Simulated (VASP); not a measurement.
# ZnCd3O4 in VASP: further runs, part 2 of 2

VASP 6.6.1. Earlier steps stand in the parts before.

## (3) Single point, PBE

The input, INCAR:

```
SYSTEM = ZnCd3O4
  PREC = Accurate
  ENCUT = 520
  EDIFF = 1E-7
  ISMEAR = 0
  SIGMA = 0.2
  LREAL = .FALSE.
  LASPH = .TRUE.
  NELM = 80
  ALGO = Normal
  ISIF = 2
  LWAVE = .FALSE.
  LCHARG = .FALSE.
  GGA = PE
  NBANDS = 46
```

The input, KPOINTS:

```
Automatic mesh
0
G
  4 4 4
  0 0 0
```

The input, POSCAR:

```
ZnCd3O4
1.0
    4.9841706264     -0.0012568419      0.0012605365
   -0.0010198396      5.0292785148      0.0042987456
    0.0012662991      0.0048998233      4.9841155415
Zn Cd O
1 3 4
Direct
    0.0000489223     -0.0000572235      0.0000191004
    0.0003996683      0.5000719799      0.4999766010
    0.5001937840      0.0000729246      0.4998986605
    0.5002099281      0.5000320197     -0.0001217245
    0.7676165166      0.7675098894      0.2323102648
    0.7676721421      0.2323841195      0.7678743453
    0.2319635731      0.7677043660      0.7679484720
    0.2318954655      0.2322819243      0.2320942803
```

Potentials or basis: VASP PAW PBE potentials, release 64 (Zn, Cd, O).

Launch:

```
> cat potpaw_PBE.64/Zn/POTCAR potpaw_PBE.64/Cd/POTCAR potpaw_PBE.64/O/POTCAR > POTCAR
> mpirun -np 1 vasp_std > vasp.out
```

OUTCAR:

```text
SYSTEM = ZnCd3O4
   PREC = Accurate
   ENCUT = 520
   EDIFF = 1E-7
   ISMEAR = 0
   LREAL = .FALSE.
   LASPH = .TRUE.
   NELM = 80
   ISIF = 2
   GGA = PE

 ion  position               nearest neighbor table
   1  0.000  1.000  0.000-   5 2.01   7 2.01   8 2.01   6 2.01
   2  0.000  0.500  0.500-   6 2.22   5 2.22   8 2.22   7 2.22   4 3.52   4 3.52   4 3.52   4 3.53
                             3 3.54   3 3.54   3 3.54   3 3.54
   3  0.500  0.000  0.500-   5 2.22   7 2.22   8 2.22   6 2.22   4 3.54   4 3.54   2 3.54   2 3.54
                             2 3.54   2 3.54   4 3.54   4 3.54
   4  0.500  0.500  1.000-   6 2.22   8 2.22   7 2.22   5 2.22   2 3.52   2 3.52   2 3.52   2 3.53
                             3 3.54   3 3.54   3 3.54   3 3.54
   5  0.768  0.768  0.232-   1 2.01   3 2.22   2 2.22   4 2.22
   6  0.768  0.232  0.768-   1 2.01   2 2.22   4 2.22   3 2.22
   7  0.232  0.768  0.768-   1 2.01   3 2.22   4 2.22   2 2.22
   8  0.232  0.232  0.232-   1 2.01   3 2.22   4 2.22   2 2.22

  LATTYP: Found a triclinic cell.
 ALAT       =     7.0790412213
 B/A-ratio  =     0.7040742932
 C/A-ratio  =     1.0011408144
 COS(alpha) =     0.0000336691
 COS(beta)  =     0.5051010752
 COS(gamma) =     0.7037512312

  Lattice vectors:

 A1 = (  -4.9831507868,  -5.0280216729,  -0.0055592821)
 A2 = (  -4.9841706264,   0.0012568419,  -0.0012605365)
 A3 = (  -0.0002464595,  -5.0341783381,  -4.9884142871)

Analysis of symmetry for initial positions (statically):
=====================================================================
 Subroutine PRICEL returns:
 Original cell was already a primitive cell.

 Routine SETGRP: Setting up the symmetry group for a
 triclinic supercell.

 Subroutine GETGRP returns: Found  1 space group operations
 (whereof  1 operations were pure point group operations)
 out of a pool of  2 trial point group operations.

The static configuration has the point symmetry C_1 .

Analysis of symmetry for dynamics (positions and initial velocities):
[... 148 lines left out ...]
   GGA     = PE    functional components
   LHFCALC =     F    Hartree Fock is set to
   AEXX    =    0.0000 exact exchange contribution
   IVDW    =     0    specifies the selected vdW correction
   LEPSILON=     F    determine dielectric tensor
   LRPA    =     F    only Hartree local field effects (RPA)
 non-spin polarized calculation
 Gauss-broadening in eV      SIGMA  =   0.20
  energy-cutoff  :      520.00
  volume of cell :      124.94
 maximum number of plane-waves:      3396
 NGX is ok and might be reduce to    40
   NGX = 19   NGY = 19   NGZ = 19

 number of electron      72.0000065 magnetization

 Free energy of the ion-electron system (eV)
  ---------------------------------------------------
  ext. energy  EPLUGINS =         0.00000000
  ---------------------------------------------------
  free energy    TOTEN  =       -31.89703638 eV

  energy without entropy =      -31.88838636  energy(sigma->0) =      -31.89271137

 E-fermi :   0.4596     XC(G=0): -10.1950

 val. band max:        0.3305560500   @ k =   0.0000   0.0000   0.0000
 cond. band min:       1.5786829800   @ k =   0.0000   0.2500   0.0000
 fundamental gap:      1.2481269300
 Fermi energy:         0.4596471181

 k-point     1 :       0.0000    0.0000    0.0000
  band No.  band energies     occupation
      1     -16.6020      2.00000
      2     -16.1428      2.00000
      3     -16.1386      2.00000
      4     -16.1370      2.00000
      5      -6.6550      2.00000
      6      -6.5752      2.00000
[... 1165 lines left out ...]
     45      10.1288      0.00000
     46      10.1743      0.00000

 [... further k-points ...]

------------------------ aborting loop because EDIFF is reached ----------------------------------------

  FORCE on cell =-STRESS in cart. coord.  units (eV):
  Direction    XX          YY          ZZ          XY          YZ          ZX
  --------------------------------------------------------------------------------------
  -------------------------------------------------------------------------------------
  Total        0.8792753      0.7344742      0.8797777      0.0124896     -0.0554152     -0.0224491
  in kB       11.2758476      9.4189142     11.2822895      0.1601666     -0.7106453     -0.2878880
  external PRESSURE =      10.6590171 kB  Pullay stress =       0.0000000 kB

 VOLUME and BASIS-vectors are now :
 -----------------------------------------------------------------------------
  energy-cutoff  :      520.00
  volume of cell :      124.94
      direct lattice vectors                 reciprocal lattice vectors
     4.984170626 -0.001256842  0.001260536     0.200635209  0.000040729 -0.000051015
    -0.001019840  5.029278515  0.004298746     0.000050189  0.198835855 -0.000195486
     0.001266299  0.004899823  4.984115541    -0.000050786 -0.000171504  0.200637585

 POSITION                                       TOTAL-FORCE (eV/Angst)
 -----------------------------------------------------------------------------------
     -0.00078      5.02899      0.00439        -0.000503      0.003286     -0.001547
      0.00212      2.51745      2.49409         0.001582     -0.000583     -0.000295
      2.49368      0.00219      2.49218         0.002011      0.003525      0.000905
      2.49389      2.51907      4.98629         0.001249      0.001219      0.000501
      3.82544      3.86019      1.16213         0.019655      0.019690     -0.022629
      3.82694      1.17152      3.82914         0.020305     -0.024590      0.020892
      1.15634      3.86447      3.83114        -0.022740      0.019035      0.021808
      1.15586      1.16906      1.15808        -0.021560     -0.021581     -0.019634
 -----------------------------------------------------------------------------------
    total drift:                               -0.000107      0.000037      0.000014

  FREE ENERGIE OF THE ION-ELECTRON SYSTEM (eV)
  ---------------------------------------------------
  free  energy   TOTEN  =       -31.8970363761 eV

  energy  without entropy=      -31.8883863621  energy(sigma->0) =      -31.89271137
```

OSZICAR:

```text
N       E                     dE             d eps       ncg     rms          rms(c)
DAV:   1     0.736930507126E+03    0.73693E+03   -0.37056E+04  3312   0.174E+03
DAV:   2     0.453731613872E+02   -0.69156E+03   -0.65925E+03  3402   0.460E+02
DAV:   3    -0.370469252030E+02   -0.82420E+02   -0.80815E+02  3632   0.156E+02
DAV:   4    -0.397229775831E+02   -0.26761E+01   -0.26620E+01  3732   0.302E+01
DAV:   5    -0.397449792428E+02   -0.22002E-01   -0.21996E-01  3600   0.282E+00    0.215E+01
DAV:   6    -0.318291150750E+02    0.79159E+01   -0.28395E+01  5494   0.671E+01    0.149E+01
DAV:   7    -0.320086523717E+02   -0.17954E+00   -0.57964E+00  3494   0.180E+01    0.892E+00
DAV:   8    -0.320333033865E+02   -0.24651E-01   -0.17863E+00  3742   0.792E+00    0.263E+00
DAV:   9    -0.318909830662E+02    0.14232E+00   -0.45969E-01  4364   0.546E+00    0.385E-01
DAV:  10    -0.318963080406E+02   -0.53250E-02   -0.45666E-02  3396   0.117E+00    0.148E-01
DAV:  11    -0.318969509723E+02   -0.64293E-03   -0.86737E-04  4252   0.280E-01    0.343E-02
DAV:  12    -0.318970214047E+02   -0.70432E-04   -0.23745E-04  3702   0.147E-01    0.296E-02
DAV:  13    -0.318970330580E+02   -0.11653E-04   -0.23960E-05  3650   0.420E-02    0.118E-02
DAV:  14    -0.318970368394E+02   -0.37813E-05   -0.16322E-05  4176   0.513E-02    0.725E-03
DAV:  15    -0.318970362959E+02    0.54351E-06   -0.51248E-06  4308   0.260E-02    0.338E-03
DAV:  16    -0.318970363761E+02   -0.80207E-07   -0.78054E-07  3510   0.586E-03
   1 F= -.31897036E+02 E0= -.31892711E+02  d E =-.865001E-02
```

stdout:

```text
POSCAR found type information on POSCAR ZnCdO
 POSCAR found :  3 types and       8 ions
 scaLAPACK will be used
 LDA part: xc-table for (Slater+PW92), standard interpolation
 POSCAR, INCAR and KPOINTS ok, starting setup
 FFT: planning ... GRIDC
 FFT: planning ... GRID_SOFT
 FFT: planning ... GRID
 WAVECAR not read
 entering main loop
```

Wall time 1.8 min (1 thread of Intel Xeon 6975P-C (Granite Rapids), shared host); peak memory 0.34 GiB.

What came out:

```yaml
Free_energy: -31.8970 eV
Pressure: 1.1 GPa
Largest_force: 0.038 eV/Å
Band_gap_on_the_k_mesh: zero (filled and empty bands touch)
```

Forces in eV/Å, atoms in the order of the input:
```
Zn  -0.001  0.003 -0.002
Cd   0.002 -0.001  0.000
Cd   0.002  0.004  0.001
Cd   0.001  0.001  0.001
O    0.020  0.020 -0.023
O    0.020 -0.025  0.021
O   -0.023  0.019  0.022
O   -0.022 -0.022 -0.020
```

## (4) Single point, PBE, collinear spin, ferromagnetic start

The input, INCAR:

```
SYSTEM = ZnCd3O4
ALGO = Normal ; EDIFF = 1E-6
ENCUT = 520 ; GGA = PE
ISIF = 2 ; ISMEAR = 0
ISPIN = 2 ; LASPH = .True.
LCHARG = .False. ; LORBIT = 11
LREAL = .False. ; LWAVE = .False.
MAGMOM = 0 0 0 0 1 1 1 1 ; NBANDS = 50
NELM = 150 ; PREC = Accurate
SIGMA = 0.1
```

The input, KPOINTS:

```
k-points
0
Gamma
  4 4 4
  0 0 0
```

The input, POSCAR:

```
ZnCd3O4
1.0
    4.9987277000      0.0000000000      0.0000000000
    0.0000000000      4.9987277000      0.0000000000
    0.0000000000      0.0000000000      4.9987277000
Zn Cd O
1 3 4
Direct
    0.0000000000      0.0000000000      0.0000000000
    0.0000000000      0.5000000000      0.5000000000
    0.5000000000      0.0000000000      0.5000000000
    0.5000000000      0.5000000000      0.0000000000
    0.7678240000      0.7678240000      0.2321760000
    0.7678240000      0.2321760000      0.7678240000
    0.2321760000      0.7678240000      0.7678240000
    0.2321760000      0.2321760000      0.2321760000
```

Launch:

```
> cat potpaw_PBE.64/Zn/POTCAR potpaw_PBE.64/Cd/POTCAR potpaw_PBE.64/O/POTCAR > POTCAR
> mpirun -np 1 vasp_std > vasp.out
```

It took 73 s on 1 thread of Intel Xeon 6975P-C (Granite Rapids), shared host; peak memory 0.33 GiB.

The run converged. Its results:

| Property | Result |
| --- | --- |
| Free energy | -31.8937 eV |
| Pressure | 1.1 GPa |
| Largest force | 0.032 eV/Å |
| Band gap on the k mesh | zero (filled and empty bands touch) |
| Net moment | 0.00 μB per cell |
| Valence electrons inside the program's atomic spheres | Zn 10.76; Cd 10.28; O 4.93 |

Forces in eV/Å, atoms in the order of the input:
```
Zn   0.000  0.000  0.000
Cd   0.000  0.000  0.000
Cd   0.000  0.000  0.000
Cd   0.000  0.000  0.000
O    0.018  0.018 -0.018
O    0.018 -0.018  0.018
O   -0.018  0.018  0.018
O   -0.018 -0.018 -0.018
```

Levels at points of the mesh, in eV from the Fermi level:
Spin up:
| k point | band 34 | band 35 | band 36 | band 37 | band 38 | band 39 |
| --- | --- | --- | --- | --- | --- | --- |
| (0.00, 0.00, 0.00) | -0.18 | -0.04 | -0.04 | -0.04 | 4.92 | 4.92 |
| (0.50, 0.00, 0.00) | -0.95 | -0.68 | -0.68 | 2.66 | 2.87 | 6.57 |
| (0.50, 0.50, 0.00) | -0.72 | -0.72 | -0.42 | 3.82 | 4.42 | 4.42 |
| (0.50, 0.50, 0.50) | -0.73 | -0.46 | -0.46 | 3.97 | 4.28 | 4.28 |
Spin down:
```
           k point  band 32  band 33  band 34  band 35  band 36  band 37  band 38  band 39  band 40  band 41
(0.00, 0.00, 0.00)    -1.75    -1.75    -0.18    -0.04    -0.04    -0.04     4.92     4.92     4.92     7.05
(0.50, 0.00, 0.00)    -1.72    -0.95    -0.95    -0.68    -0.68     2.66     2.87     6.57     6.57     6.98
(0.50, 0.50, 0.00)    -1.31    -0.79    -0.72    -0.72    -0.42     3.82     4.42     4.42     5.34     7.66
(0.50, 0.50, 0.50)    -0.73    -0.73    -0.73    -0.46    -0.46     3.97     4.28     4.28     4.28     6.77
```

## (5) Overview

```tsv
spin	cell	k mesh	smearing	gap on the mesh (eV)	pressure (GPa)	largest force (eV/Å)
off	a = 4.999 Å, 8 atoms	8 × 8 × 8	gaussian 0.1 eV	none	1.1	0.03
off	a = 4.984, b = 5.029 Å, angles 89.9, 90.0, 90.0°, 8 atoms	4 × 4 × 4	gaussian 0.2 eV	none	1.1	0.04
collinear, ferromagnetic start	a = 4.999 Å, 8 atoms	4 × 4 × 4	gaussian 0.1 eV	none	1.1	0.03
```

Alike in all rows: task single point; level PBE; potentials or basis VASP PAW PBE potentials, release 64 (Zn, Cd, O); cutoff (eV) 520.

Absolute energies hang on the potentials; compare differences alone.
